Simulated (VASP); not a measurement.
# MgS5 (P-62m) in VASP: single point with PBE

Aim: the single point of MgS5 with PBE.

Everything below comes from runs of VASP 6.6.1. Logs are shortened: lines on timing, memory, paths and dates and some standing lists are left out, and cuts for length are marked.

## (1) The cell of the first run

Symmetry: P-62m, No. 189, hexagonal system. Conventional cell: a = 4.650 Å, b = 4.650 Å, c = 7.359 Å, α = 90.00°, β = 90.00°, γ = 120.00°. Mg (site symmetry -62m) has 6 S at 2.68 Å within 3.5 Å. S (site symmetry m2m) has 2 S at 2.12 Å within 2.8 Å. S (site symmetry -6) has 3 S at 2.68 Å and 3 Mg at 2.68 Å within 3.5 Å.

The cell was generated, and may not be a known phase.

## (2) Single point, PBE

The input, INCAR:

```
SYSTEM = MgS5
PREC     = Accurate       ! precision mode
ENCUT    = 840            ! plane-wave cutoff, eV
EDIFF    = 1E-6           ! SCF threshold, eV
ISMEAR   = 0              ! smearing method
SIGMA    = 0.1            ! smearing width, eV
LREAL    = .False.        ! projectors in reciprocal space
LASPH    = .True.         ! aspherical terms in the spheres
NELM     = 120            ! most SCF steps
ALGO     = Normal         ! electronic algorithm
ISIF     = 2              ! what is computed and relaxed
LWAVE    = .False.        ! write WAVECAR
LCHARG   = .False.        ! write CHGCAR
GGA      = PE             ! functional
NBANDS   = 29             ! bands
GGA_COMPAT= .False.
```

The input, KPOINTS:

```
Automatic mesh
0
Gamma
  6 6 2
  0 0 0
```

The input, POSCAR:

```
MgS5
1.0
    4.6503363597      0.0000000000      0.0000000000
   -2.3251681799      4.0273094236      0.0000000000
    0.0000000000      0.0000000000      7.3592561543
Mg S
1 5
Direct
    0.0000000000      0.0000000000      0.0000000000
    0.0000000000      0.7365489813      0.5000000000
    0.7365489813      0.0000000000      0.5000000000
    0.2634510187      0.2634510187      0.5000000000
    0.6666666667      0.3333333333      0.0000000000
    0.3333333333      0.6666666667      0.0000000000
```

Potentials or basis: VASP PAW PBE potentials, release 64 (Mg_sv, S).

Command:

```sh
$ cat potpaw_PBE.64/Mg_sv/POTCAR potpaw_PBE.64/S/POTCAR > POTCAR
$ mpirun -np 1 vasp_std > vasp.out
```

OUTCAR:

```text
SYSTEM = MgS5
   PREC = Accurate
   ENCUT = 840
   EDIFF = 1E-6
   ISMEAR = 0
   LREAL = .False.
   LASPH = .True.
   NELM = 120
   ISIF = 2
   GGA = PE

 ion  position               nearest neighbor table
   1  0.000  0.000  0.000-
   2  0.000  0.737  0.500-   4 2.12   3 2.12
   3  0.737  0.000  0.500-   4 2.12   2 2.12
   4  0.263  0.263  0.500-   2 2.12   3 2.12
   5  0.667  0.333  0.000-   6 2.68   6 2.68   6 2.68
   6  0.333  0.667  0.000-   5 2.68   5 2.68   5 2.68

  LATTYP: Found a hexagonal cell.
 ALAT       =     4.6503363597
 C/A-ratio  =     1.5825212598

  Lattice vectors:

 A1 = (   4.6503363597,   0.0000000000,   0.0000000000)
 A2 = (  -2.3251681799,   4.0273094236,   0.0000000000)
 A3 = (   0.0000000000,   0.0000000000,   7.3592561543)

Analysis of symmetry for initial positions (statically):
=====================================================================
 Subroutine PRICEL returns:
 Original cell was already a primitive cell.

 Routine SETGRP: Setting up the symmetry group for a
 hexagonal supercell.

 Subroutine GETGRP returns: Found 12 space group operations
 (whereof 12 operations were pure point group operations)
 out of a pool of 24 trial point group operations.

The static configuration has the point symmetry D_3h.

Analysis of symmetry for dynamics (positions and initial velocities):
=====================================================================
 Subroutine PRICEL returns:
 Original cell was already a primitive cell.

 Routine SETGRP: Setting up the symmetry group for a
 hexagonal supercell.

 Subroutine GETGRP returns: Found 12 space group operations
 (whereof 12 operations were pure point group operations)
 out of a pool of 24 trial point group operations.

The dynamic configuration has the point symmetry D_3h.

 Subroutine INISYM returns: Found 12 space group operations
 (whereof 12 operations are pure point group operations),
 and found     1 'primitive' translations

----------------------------------------------------------------------------------------

                                     Primitive cell

  volume of cell :     137.8267

  direct lattice vectors                    reciprocal lattice vectors
     4.650336360  0.000000000  0.000000000     0.215038209  0.124152368  0.000000000
    -2.325168180  4.027309424  0.000000000     0.000000000  0.248304735  0.000000000
     0.000000000  0.000000000  7.359256154     0.000000000  0.000000000  0.135883298

  length of vectors
     4.650336360  4.650336360  7.359256154     0.248304735  0.248304735  0.135883298

  position of ions in fractional coordinates (direct lattice)
     0.000000000  0.000000000  0.000000000
     0.000000000  0.736548981  0.500000000
     0.736548981  0.000000000  0.500000000
     0.263451019  0.263451019  0.500000000
     0.666666667  0.333333333  0.000000000
     0.333333333  0.666666667  0.000000000

  ion indices of the primitive-cell ions
   primitive index   ion index
                 1           1
                 2           2
                 3           3
                 4           4
                 5           5
                 6           6

----------------------------------------------------------------------------------------

 KPOINTS: Automatic mesh

Automatic generation of k-mesh.
 Grid dimensions read from file:
 generate k-points for:    6    6    2

 Generating k-lattice:

  Cartesian coordinates                     Fractional coordinates (reciprocal lattice)
     0.035839701  0.020692061  0.000000000     0.166666667  0.000000000  0.000000000
     0.000000000  0.041384123  0.000000000     0.000000000  0.166666667  0.000000000
     0.000000000  0.000000000  0.067941649     0.000000000  0.000000000  0.500000000

  Length of vectors
     0.041384123  0.041384123  0.067941649

  Shift w.r.t. Gamma in fractional coordinates (k-lattice)
     0.000000000  0.000000000  0.000000000

 Subroutine IBZKPT returns following result:
 ===========================================

 Found     14 irreducible k-points:

 Following reciprocal coordinates:
            Coordinates               Weight
  0.000000  0.000000  0.000000      1.000000
  0.166667  0.000000  0.000000      6.000000
  0.333333  0.000000  0.000000      6.000000
  0.500000  0.000000  0.000000      3.000000
  0.166667  0.166667  0.000000      6.000000
  0.333333  0.166667  0.000000     12.000000
  0.333333  0.333333  0.000000      2.000000
  0.000000  0.000000  0.500000      1.000000
  0.166667  0.000000  0.500000      6.000000
  0.333333  0.000000  0.500000      6.000000
  0.500000  0.000000  0.500000      3.000000
  0.166667  0.166667  0.500000      6.000000
  0.333333  0.166667  0.500000     12.000000
  0.333333  0.333333  0.500000      2.000000
   k-points           NKPTS =     14   k-points in BZ     NKDIM =     14   number of bands    NBANDS=     29
   number of dos      NEDOS =    301   number of ions     NIONS =      6
   total plane-waves  NPLWV = 161280
   dimension x,y,z NGX =    48 NGY =   48 NGZ =   70
   dimension x,y,z NGXF=    96 NGYF=   96 NGZF=  140
   ions per type =               1   5
   NGX,Y,Z   is equivalent  to a cutoff of  17.16, 17.16, 15.81 a.u.
   NGXF,Y,Z  is equivalent  to a cutoff of  34.32, 34.32, 31.63 a.u.
 SYSTEM =  MgS5
   PREC   = accura    normal or accurate (medium, high low for compatibility)
   ISTART =      0    job   : 0-new  1-cont  2-samecut
   ICHARG =      2    charge: 1-file 2-atom 10-const
   ISPIN  =      1    spin polarized calculation?
   LNONCOLLINEAR =      F non collinear calculations
   LSORBIT =      F    spin-orbit coupling
   LASPH  =      T    aspherical Exc in radial PAW
   ENCUT  =  840.0 eV  61.74 Ry    7.86 a.u.  10.99 10.99 17.39*2*pi/ulx,y,z
   NELM   =    120;   NELMIN=  2; NELMDL= -5     # of ELM steps
   EDIFF  = 0.1E-05   stopping-criterion for ELM
   LREAL  =      F    real-space projection
   EDIFFG = 0.1E-04   stopping-criterion for IOM
   NSW    =      0    number of steps for IOM
   IBRION =     -1    ionic relax: 0-MD 1-quasi-New 2-CG
   NFREE  =      0    steps in history (QN), initial steepest desc. (CG)
   ISIF   =      2    stress and relaxation
   ISYM   =      2    0-nonsym 1-usesym 2-fastsym
   POTIM  = 0.5000    time-step for ionic-motion
   TEBEG  =    0.0;   TEEND  =   0.0 temperature during run
   PSTRESS=    0.0 pullay stress
   NELECT =      40.0000    total number of electrons
   NUPDOWN=      -1.0000    fix difference up-down
   EMIN   =  10.00;   EMAX   =-10.00  energy-range for DOS
   EFERMI =   0.00;   METHOD = LEGACY
   ISMEAR =     0;   SIGMA  =   0.10  broadening in eV -4-tet -1-fermi 0-gaus
   EFERMI_NEDOS =   21; number of points for ismear=-14 and -15
   IALGO  =     38    algorithm
   IMIX   =      4    mixing-type and parameters
     AMIX     =   0.40;   BMIX     =  1.00
     AMIX_MAG =   1.60;   BMIX_MAG =  1.00
  volume/ion in A,a.u.               =      22.97       155.02
  Fermi-wavevector in a.u.,A,eV,Ry     =   1.083886  2.048248 15.984254  1.174810
  Thomas-Fermi vector in A             =   2.219963
   LORBIT       =      0    0 simple, 1 ext, 2 COOP (PROOUT), +10 PAW based schemes
   GGA     = PE    functional components
   LHFCALC =     F    Hartree Fock is set to
   AEXX    =    0.0000 exact exchange contribution
   IVDW    =     0    specifies the selected vdW correction
   LEPSILON=     F    determine dielectric tensor
   LRPA    =     F    only Hartree local field effects (RPA)
 non-spin polarized calculation
 Gauss-broadening in eV      SIGMA  =   0.10
  energy-cutoff  :      840.00
  volume of cell :      137.83
 maximum number of plane-waves:      7638
 NGX is ok and might be reduce to    48

 number of electron      40.0000002 magnetization

 Free energy of the ion-electron system (eV)
  ---------------------------------------------------
  ext. energy  EPLUGINS =         0.00000000
  ---------------------------------------------------
  free energy    TOTEN  =       -20.56250820 eV

  energy without entropy =      -20.55049973  energy(sigma->0) =      -20.55650396

 E-fermi :   2.9377     XC(G=0):  -8.7980

 val. band max:        2.9149198247   @ k =   0.1667   0.0000   0.5000
 cond. band min:       2.9588209639   @ k =   0.1667   0.1667   0.0000
 fundamental gap:      0.0439011391
 Fermi energy:         2.9376597611

 k-point     1 :       0.0000    0.0000    0.0000
  band No.  band energies     occupation
      1     -73.0605      2.00000
      2     -39.8864      2.00000
      3     -39.7859      2.00000
      4     -39.7859      2.00000
      5     -14.4081      2.00000
      6     -10.7565      2.00000
[... 21 lines left out ...]
     28      10.2250      0.00000
     29      10.3943      0.00000

 k-point     2 :       0.1667    0.0000    0.0000
  band No.  band energies     occupation
      1     -73.0606      2.00000
      2     -39.8864      2.00000
      3     -39.7860      2.00000
      4     -39.7859      2.00000
      5     -14.3044      2.00000
      6     -10.5940      2.00000
[... 21 lines left out ...]
     28       9.7725      0.00000
     29      10.6180      0.00000

 k-point     3 :       0.3333    0.0000    0.0000
  band No.  band energies     occupation
      1     -73.0606      2.00000
      2     -39.8863      2.00000
      3     -39.7862      2.00000
      4     -39.7860      2.00000
      5     -14.0686      2.00000
      6     -10.1532      2.00000
[... 21 lines left out ...]
     28       9.4468      0.00000
     29      10.6991      0.00000

 k-point     4 :       0.5000    0.0000    0.0000
  band No.  band energies     occupation
      1     -73.0606      2.00000
      2     -39.8863      2.00000
      3     -39.7863      2.00000
      4     -39.7860      2.00000
      5     -13.9314      2.00000
      6      -9.7980      2.00000
[... 21 lines left out ...]
     28       9.8130      0.00000
     29       9.8940      0.00000

 k-point     5 :       0.1667    0.1667    0.0000
  band No.  band energies     occupation
      1     -73.0606      2.00000
      2     -39.8863      2.00000
      3     -39.7861      2.00000
      4     -39.7860      2.00000
      5     -14.1324      2.00000
      6     -10.2869      2.00000
[... 21 lines left out ...]
     28      10.1222      0.00000
     29      10.3475      0.00000
[... 190 lines left out ...]
     28       9.5209      0.00000
     29      10.0229      0.00000

 k-point    12 :       0.1667    0.1667    0.5000
  band No.  band energies     occupation
      1     -73.0606      2.00000
      2     -39.8863      2.00000
      3     -39.7861      2.00000
      4     -39.7860      2.00000
      5     -14.1317      2.00000
      6     -10.2871      2.00000
[... 21 lines left out ...]
     28      10.2530      0.00000
     29      10.3073      0.00000

 k-point    13 :       0.3333    0.1667    0.5000
  band No.  band energies     occupation
      1     -73.0606      2.00000
      2     -39.8863      2.00000
      3     -39.7862      2.00000
      4     -39.7861      2.00000
      5     -13.9343      2.00000
      6      -9.7657      2.00000
[... 21 lines left out ...]
     28      10.2159      0.00000
     29      10.6759      0.00000

 k-point    14 :       0.3333    0.3333    0.5000
  band No.  band energies     occupation
      1     -73.0606      2.00000
      2     -39.8863      2.00000
      3     -39.7862      2.00000
      4     -39.7862      2.00000
      5     -13.8639      2.00000
      6      -9.2179      2.00000
[... 21 lines left out ...]
     28      10.6437      0.00000
     29      10.6437      0.00000

------------------------ aborting loop because EDIFF is reached ----------------------------------------

  FORCE on cell =-STRESS in cart. coord.  units (eV):
  Direction    XX          YY          ZZ          XY          YZ          ZX
  --------------------------------------------------------------------------------------
  -------------------------------------------------------------------------------------
  Total       -0.3455063     -0.3455063     -0.0907404      0.0000000     -0.0000000      0.0000000
  in kB       -4.0163662     -4.0163662     -1.0548191      0.0000000     -0.0000000      0.0000000
  external PRESSURE =      -3.0291839 kB  Pullay stress =       0.0000000 kB

 VOLUME and BASIS-vectors are now :
 -----------------------------------------------------------------------------
  energy-cutoff  :      840.00
  volume of cell :      137.83
      direct lattice vectors                 reciprocal lattice vectors
     4.650336360  0.000000000  0.000000000     0.215038209  0.124152368  0.000000000
    -2.325168180  4.027309424  0.000000000     0.000000000  0.248304735  0.000000000
     0.000000000  0.000000000  7.359256154     0.000000000  0.000000000  0.135883298

 POSITION                                       TOTAL-FORCE (eV/Angst)
 -----------------------------------------------------------------------------------
      0.00000      0.00000      0.00000         0.000000      0.000000     -0.000000
     -1.71260      2.96631      3.67963        -0.100616      0.174272     -0.000000
      3.42520      0.00000      3.67963         0.201232      0.000000      0.000000
      0.61257      1.06100      3.67963        -0.100616     -0.174272      0.000000
      2.32517      1.34244      0.00000         0.000000      0.000000     -0.000000
     -0.00000      2.68487      0.00000         0.000000      0.000000     -0.000000
 -----------------------------------------------------------------------------------
    total drift:                                0.000000      0.000000      0.000000

  FREE ENERGIE OF THE ION-ELECTRON SYSTEM (eV)
  ---------------------------------------------------
  free  energy   TOTEN  =       -20.5625081994 eV

  energy  without entropy=      -20.5504997251  energy(sigma->0) =      -20.55650396
```

Run time: 1.7 min. Hardware: 1 thread of Intel Xeon Platinum 8259CL at 2.50GHz (Skylake/Cascade Lake), shared host; peak memory 0.44 GiB.

Results:

```
Free energy            : -20.5625 eV
Pressure               : -0.3 GPa
Largest force          : 0.201 eV/Å
Band gap on the k mesh : zero (bands 20 and 21 overlap by 0.56 eV)
```

Forces in eV/Å, atoms in the order of the input:
```
Mg   0.000  0.000  0.000
S   -0.101  0.174  0.000
S    0.201  0.000  0.000
S   -0.101 -0.174  0.000
S    0.000  0.000  0.000
S    0.000  0.000  0.000
```

Stress tensor (GPa, compression positive):
```
-0.40  0.00  0.00
 0.00 -0.40  0.00
 0.00  0.00 -0.11
```

Caveat: the k points lie up to 0.43 Å⁻¹ apart, too coarse for converged energies and pressures of a metal; semilocal functionals underestimate gaps, and a narrow one can read as zero.

The gap in the log of VASP goes by the Fermi energy; the results here count the filled bands.